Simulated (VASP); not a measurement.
# Zn (Fm-3m) in VASP: a series of runs, part 2 of 2

VASP 6.6.1. Earlier steps stand in the parts before.

### 3 Single point, LDA

This run uses another cell than the first one, of 13.52 Å³/atom.

Input file INCAR:

```
PREC = Accurate
ENCUT = 500
EDIFF = 1E-6
ISMEAR = -1
SIGMA = 0.1
LREAL = False
LASPH = True
NELM = 120
ALGO = Normal
ISIF = 2
LWAVE = False
LCHARG = False
NBANDS = 12
GGA_COMPAT = False
```

Input file KPOINTS:

```
regular mesh
0
Gamma
  18 18 18
```

Input file POSCAR:

```
Zn
1.0
    0.0000000000      1.8906845406      1.8906845406
    1.8906845406      0.0000000000      1.8906845406
    1.8906845406      1.8906845406      0.0000000000
Zn
1
Direct
    0.0000000000      0.0000000000      0.0000000000
```

Potentials or basis: VASP PAW LDA potentials, release 64 (Zn).

Launch:

```console
> cat potpaw_LDA.64/Zn/POTCAR > POTCAR
> mpirun -np 1 vasp_std > vasp.out
```

OUTCAR:

```text
PREC = Accurate
   ENCUT = 500
   EDIFF = 1E-6
   ISMEAR = -1
   LREAL = False
   LASPH = True
   NELM = 120
   ISIF = 2

 ion  position               nearest neighbor table
   1  0.000  0.000  0.000-

  LATTYP: Found a face centered cubic cell.
 ALAT       =     3.7813690812

  Lattice vectors:

 A1 = (   0.0000000000,   1.8906845406,   1.8906845406)
 A2 = (   1.8906845406,   0.0000000000,   1.8906845406)
 A3 = (   1.8906845406,   1.8906845406,   0.0000000000)

Analysis of symmetry for initial positions (statically):
=====================================================================
 Subroutine PRICEL returns:
 Original cell was already a primitive cell.

 Routine SETGRP: Setting up the symmetry group for a
 face centered cubic supercell.

 Subroutine GETGRP returns: Found 48 space group operations
 (whereof 48 operations were pure point group operations)
 out of a pool of 48 trial point group operations.

The static configuration has the point symmetry O_h .

Analysis of symmetry for dynamics (positions and initial velocities):
=====================================================================
 Subroutine PRICEL returns:
 Original cell was already a primitive cell.

 Routine SETGRP: Setting up the symmetry group for a
 face centered cubic supercell.

 Subroutine GETGRP returns: Found 48 space group operations
 (whereof 48 operations were pure point group operations)
 out of a pool of 48 trial point group operations.

The dynamic configuration has the point symmetry O_h .

 Subroutine INISYM returns: Found 48 space group operations
 (whereof 48 operations are pure point group operations),
 and found     1 'primitive' translations

----------------------------------------------------------------------------------------

                                     Primitive cell

  volume of cell :      13.5172

  direct lattice vectors                    reciprocal lattice vectors
     0.000000000  1.890684541  1.890684541    -0.264454482  0.264454482  0.264454482
     1.890684541  0.000000000  1.890684541     0.264454482 -0.264454482  0.264454482
     1.890684541  1.890684541  0.000000000     0.264454482  0.264454482 -0.264454482

  length of vectors
     2.673831719  2.673831719  2.673831719     0.458048598  0.458048598  0.458048598

  position of ions in fractional coordinates (direct lattice)
     0.000000000  0.000000000  0.000000000

  ion indices of the primitive-cell ions
   primitive index   ion index
                 1           1

----------------------------------------------------------------------------------------

 KPOINTS: regular mesh

Automatic generation of k-mesh.
 Grid dimensions read from file:
 generate k-points for:   18   18   18

 Generating k-lattice:

  Cartesian coordinates                     Fractional coordinates (reciprocal lattice)
    -0.014691916  0.014691916  0.014691916     0.055555556  0.000000000  0.000000000
     0.014691916 -0.014691916  0.014691916     0.000000000  0.055555556  0.000000000
     0.014691916  0.014691916 -0.014691916     0.000000000  0.000000000  0.055555556

  Length of vectors
     0.025447144  0.025447144  0.025447144

  Shift w.r.t. Gamma in fractional coordinates (k-lattice)
     0.000000000  0.000000000  0.000000000

 Subroutine IBZKPT returns following result:
 ===========================================

 Found    195 irreducible k-points:

 Following reciprocal coordinates:
            Coordinates               Weight
  0.000000  0.000000  0.000000      1.000000
  0.055556  0.000000  0.000000      8.000000
  0.111111  0.000000  0.000000      8.000000
  0.166667  0.000000  0.000000      8.000000
  0.222222  0.000000  0.000000      8.000000
  0.277778  0.000000  0.000000      8.000000
[... 16 lines left out ...]
 -0.277778  0.055556  0.000000     24.000000
 -0.222222  0.055556  0.000000     24.000000
 [... further k-points ...]
   k-points           NKPTS =    195   k-points in BZ     NKDIM =    195   number of bands    NBANDS=     12
   number of dos      NEDOS =    301   number of ions     NIONS =      1
   total plane-waves  NPLWV =   8000
   dimension x,y,z NGX =    20 NGY =   20 NGZ =   20
   dimension x,y,z NGXF=    40 NGYF=   40 NGZF=   40
   ions per type =               1
   NGX,Y,Z   is equivalent  to a cutoff of  12.44, 12.44, 12.44 a.u.
   NGXF,Y,Z  is equivalent  to a cutoff of  24.87, 24.87, 24.87 a.u.
 SYSTEM =  unknown system
   PREC   = accura    normal or accurate (medium, high low for compatibility)
   ISTART =      0    job   : 0-new  1-cont  2-samecut
   ICHARG =      2    charge: 1-file 2-atom 10-const
   ISPIN  =      1    spin polarized calculation?
   LNONCOLLINEAR =      F non collinear calculations
   LSORBIT =      F    spin-orbit coupling
   LASPH  =      T    aspherical Exc in radial PAW
   ENCUT  =  500.0 eV  36.75 Ry    6.06 a.u.   4.88  4.88  4.88*2*pi/ulx,y,z
   NELM   =    120;   NELMIN=  2; NELMDL= -5     # of ELM steps
   EDIFF  = 0.1E-05   stopping-criterion for ELM
   LREAL  =      F    real-space projection
   EDIFFG = 0.1E-04   stopping-criterion for IOM
   NSW    =      0    number of steps for IOM
   IBRION =     -1    ionic relax: 0-MD 1-quasi-New 2-CG
   NFREE  =      0    steps in history (QN), initial steepest desc. (CG)
   ISIF   =      2    stress and relaxation
   ISYM   =      2    0-nonsym 1-usesym 2-fastsym
   POTIM  = 0.5000    time-step for ionic-motion
   TEBEG  =    0.0;   TEEND  =   0.0 temperature during run
   PSTRESS=    0.0 pullay stress
   NELECT =      12.0000    total number of electrons
   NUPDOWN=      -1.0000    fix difference up-down
   EMIN   =  10.00;   EMAX   =-10.00  energy-range for DOS
   EFERMI =   0.00;   METHOD = LEGACY
   ISMEAR =    -1;   SIGMA  =   0.10  broadening in eV -4-tet -1-fermi 0-gaus
   EFERMI_NEDOS =   21; number of points for ismear=-14 and -15
   IALGO  =     38    algorithm
   IMIX   =      4    mixing-type and parameters
     AMIX     =   0.40;   BMIX     =  1.00
     AMIX_MAG =   1.60;   BMIX_MAG =  1.00
  volume/ion in A,a.u.               =      13.52        91.22
  Fermi-wavevector in a.u.,A,eV,Ry     =   1.573401  2.973297 33.682470  2.475592
  Thomas-Fermi vector in A             =   2.674691
   LORBIT       =      0    0 simple, 1 ext, 2 COOP (PROOUT), +10 PAW based schemes
   GGA     = CA    functional components
   LHFCALC =     F    Hartree Fock is set to
   AEXX    =    0.0000 exact exchange contribution
   IVDW    =     0    specifies the selected vdW correction
   LEPSILON=     F    determine dielectric tensor
   LRPA    =     F    only Hartree local field effects (RPA)
 non-spin polarized calculation
  energy-cutoff  :      500.00
  volume of cell :       13.52
 maximum number of plane-waves:       352
   NGX =  9   NGY =  9   NGZ =  9

 number of electron      12.0000012 magnetization

 Free energy of the ion-electron system (eV)
  ---------------------------------------------------
  ext. energy  EPLUGINS =         0.00000000
  ---------------------------------------------------
  free energy    TOTEN  =        -1.85245597 eV

  energy without entropy =       -1.84297623  energy(sigma->0) =       -1.84771610

 E-fermi :   3.7021     XC(G=0): -12.5389

 val. band max:        3.6744273219   @ k =  -0.4444   0.2222   0.0000
 cond. band min:       3.8731170036   @ k =   0.5000   0.1111   0.0556
 fundamental gap:      0.1986896817
 Fermi energy:         3.7021414951

 k-point     1 :       0.0000    0.0000    0.0000
  band No.  band energies     occupation
      1      -7.5873      2.00000
      2      -4.2997      2.00000
      3      -4.2997      2.00000
      4      -4.2997      2.00000
      5      -3.8242      2.00000
      6      -3.8242      2.00000
      7      23.5088      0.00000
      8      23.5088      0.00000
      9      23.5088      0.00000
     10      23.6444      0.00000
     11      26.3035      0.00000
     12      26.3035      0.00000
[... 331 lines left out ...]
 k-point    24 :      -0.2222    0.0556    0.0000
  band No.  band energies     occupation
      1      -5.8313      2.00000
      2      -4.3052      2.00000
      3      -4.1794      2.00000
      4      -4.1707      2.00000
      5      -3.8366      2.00000
      6      -3.6620      2.00000
      7      12.1524      0.00000
      8      18.8082      0.00000
      9      22.5862      0.00000
     10      23.6842      0.00000
     11      26.1687      0.00000
     12      26.9131      0.00000

 [... further k-points ...]

------------------------ aborting loop because EDIFF is reached ----------------------------------------

  FORCE on cell =-STRESS in cart. coord.  units (eV):
  Direction    XX          YY          ZZ          XY          YZ          ZX
  --------------------------------------------------------------------------------------
  -------------------------------------------------------------------------------------
  Total        0.0666870      0.0666870      0.0666870      0.0000000      0.0000000     -0.0000000
  in kB        7.9043174      7.9043174      7.9043174      0.0000000      0.0000000     -0.0000000
  external PRESSURE =       7.9043174 kB  Pullay stress =       0.0000000 kB

 VOLUME and BASIS-vectors are now :
 -----------------------------------------------------------------------------
  energy-cutoff  :      500.00
  volume of cell :       13.52
      direct lattice vectors                 reciprocal lattice vectors
     0.000000000  1.890684541  1.890684541    -0.264454482  0.264454482  0.264454482
     1.890684541  0.000000000  1.890684541     0.264454482 -0.264454482  0.264454482
     1.890684541  1.890684541  0.000000000     0.264454482  0.264454482 -0.264454482

 POSITION                                       TOTAL-FORCE (eV/Angst)
 -----------------------------------------------------------------------------------
      0.00000      0.00000      0.00000        -0.000000      0.000000     -0.000000
 -----------------------------------------------------------------------------------
    total drift:                                0.000000      0.000000     -0.000000

  FREE ENERGIE OF THE ION-ELECTRON SYSTEM (eV)
  ---------------------------------------------------
  free  energy   TOTEN  =        -1.8524559721 eV

  energy  without entropy=       -1.8429762323  energy(sigma->0) =       -1.84771610
```

OSZICAR:

```text
N       E                     dE             d eps       ncg     rms          rms(c)
DAV:   1     0.393098273219E+02    0.39310E+02   -0.64512E+03  4920   0.159E+03
DAV:   2    -0.882031820313E+00   -0.40192E+02   -0.37608E+02  4836   0.207E+02
DAV:   3    -0.200723806171E+01   -0.11252E+01   -0.11234E+01  5456   0.352E+01
DAV:   4    -0.200944673068E+01   -0.22087E-02   -0.22086E-02  5168   0.150E+00
DAV:   5    -0.200944821109E+01   -0.14804E-05   -0.14804E-05  5460   0.383E-02    0.369E+00
DAV:   6    -0.186855889154E+01    0.14089E+00   -0.73329E-01  5588   0.175E+01    0.263E+00
DAV:   7    -0.185738138204E+01    0.11178E-01   -0.15937E-02  5224   0.256E+00    0.133E+00
DAV:   8    -0.185247345191E+01    0.49079E-02   -0.16138E-03  6316   0.549E-01    0.288E-02
DAV:   9    -0.185245643844E+01    0.17013E-04   -0.10674E-04  7172   0.173E-01    0.247E-02
DAV:  10    -0.185245597208E+01    0.46637E-06   -0.92678E-06  5080   0.554E-02
   1 F= -.18524560E+01 E0= -.18477161E+01  d E =-.947974E-02
```

It took 19 s on 1 thread of Intel Xeon 8481C, shared host; peak memory 0.14 GiB.

What came out:

```yaml
Free_energy: -1.8525 eV
Pressure: 0.8 GPa
Band_gap_on_the_k_mesh: zero (bands 6 and 7 overlap by 3.00 eV)
```

The gap in the log of VASP goes by the Fermi energy; the results here count the filled bands.